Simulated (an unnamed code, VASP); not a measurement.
# One calculation of Li7NbO6, two programs

POSCAR

```
Li7NbO6
1.0
    2.8051687724      1.6195649459      4.9247496334
   -2.8051687724      1.6195649459      4.9247496334
    0.0000000000     -3.2391298917      4.9247496334
Li Nb O
7 1 6
Direct
    0.2744680000      0.5065700000      0.8762530000
    0.0685170000      0.7643990000      0.5107240000
    0.5107240000      0.0685170000      0.7643990000
    0.3453740000      0.3453740000      0.3453740000
    0.5065700000      0.8762530000      0.2744680000
    0.8762530000      0.2744680000      0.5065700000
    0.7643990000      0.5107240000      0.0685170000
    0.9997880000      0.9997880000      0.9997880000
    0.1157570000      0.3606630000      0.7692030000
    0.2046830000      0.9284020000      0.6242810000
    0.6242810000      0.2046830000      0.9284020000
    0.3606630000      0.7692030000      0.1157570000
    0.7692030000      0.1157570000      0.3606630000
    0.9284020000      0.6242810000      0.2046830000
```

INCAR.step1

```
PREC = Accurate ; ENCUT = 520
ISMEAR = -1 ; SIGMA = 0.02
LREAL = False ; LASPH = True
NELM = 100 ; NBANDS = 48
GGA = PE ; ALGO = Normal
EDIFF = 1E-4 ; LWAVE = True
LCHARG = False
```

Contents of INCAR.step2:

```
PREC = Accurate ; ENCUT = 520
EDIFF = 1E-8 ; ISMEAR = -1
SIGMA = 0.02 ; LREAL = False
LASPH = True ; NELM = 100
ALGO = Normal ; ISIF = 2
LWAVE = False ; LCHARG = False
METAGGA = R2SCAN ; LMIXTAU = True
LEFG = True ; NBANDS = 48
ISTART = 1
```

File KPOINTS:

```
Automatic mesh
0
Gamma
  5 5 5
```

Input for the unnamed code:

```yaml
crystal:
  lattice:
    - [2.8051687724, 1.6195649459, 4.9247496334]
    - [-2.8051687724, 1.6195649459, 4.9247496334]
    - [0.0, -3.2391298917, 4.9247496334]
  atoms:
    - { symbol: Li, position: [0.274468, 0.50657, 0.876253] }
    - { symbol: Li, position: [0.068517, 0.764399, 0.510724] }
    - { symbol: Li, position: [0.510724, 0.068517, 0.764399] }
    - { symbol: Li, position: [0.345374, 0.345374, 0.345374] }
    - { symbol: Li, position: [0.50657, 0.876253, 0.274468] }
    - { symbol: Li, position: [0.876253, 0.274468, 0.50657] }
    - { symbol: Li, position: [0.764399, 0.510724, 0.068517] }
    - { symbol: Nb, position: [0.999788, 0.999788, 0.999788] }
    - { symbol: O, position: [0.115757, 0.360663, 0.769203] }
    - { symbol: O, position: [0.204683, 0.928402, 0.624281] }
    - { symbol: O, position: [0.624281, 0.204683, 0.928402] }
    - { symbol: O, position: [0.360663, 0.769203, 0.115757] }
    - { symbol: O, position: [0.769203, 0.115757, 0.360663] }
    - { symbol: O, position: [0.928402, 0.624281, 0.204683] }
kpoints:
  mp_grid: { grid: [5, 5, 5] }
scf:
  occupations: { method: fermi_dirac, width: 0.02 }
hamiltonian:
  xc: r2scan
  pseudopotentials: { kind: paw, frozen_core: stored }
output:
  forces: true
  stress: true
  populations: true
  efg: { quadrupole_moments_barn: { Li: -0.0401, Nb: -0.32, O: -0.02558 } }
  write_density: true
  write_potential: true
  elf: true
  volumetric_format: npy
```

Alike in both runs: task electric field gradients; functional r2SCAN; k mesh 5 × 5 × 5; occupations fermi-dirac, width 0.02 eV; no spin polarisation.

|  | VASP | unnamed code |
| --- | --- | --- |
| version | VASP 6.6.1 | unnamed code |
| potentials or method | VASP PAW PBE potentials, release 64 (Li_sv, Nb_sv, O) | plane-wave PAW, scalar-relativistic |
| plane-wave cutoff (eV) | 520 | 500 |
| valence electrons in the cell | 70 | 70 |

The unnamed code gave:

- gap on the k mesh at the Fermi level (eV): 4.06
- rms of the force components (eV/Å): 0.193
- size of Vzz on the site where it differs most (V/Å²): 15.3

Q: Which values does VASP return?

A: gap on the k mesh at the Fermi level (eV): 4.06; rms of the force components (eV/Å): 0.182; size of Vzz on the site where it differs most (V/Å²): 14.2.

VASP's potentials were made for PBE, not for r2SCAN. Atom by atom the forces differ by 0.016 eV/Å (rms over components). With one functional, cell and mesh, what is left measures potentials, basis and numerics.

Noted on VASP's run: the cutoff is short for stress, so the pressure is rough.

Run times:

- unnamed code: 38 s of wall time on 1 thread of an Intel Xeon Platinum 8259CL (Skylake/Cascade Lake), started by `dft run input.yaml --threads 1 --pin off --max-ram 3072MiB --backend cpu --events-out ev --progress --plain --runs-dir out`.

Each time is that of a single run on a host shared with other jobs, which can slow it. A time includes anything else that the run computed. The unnamed code was a development build. These times show the scale of the cost.
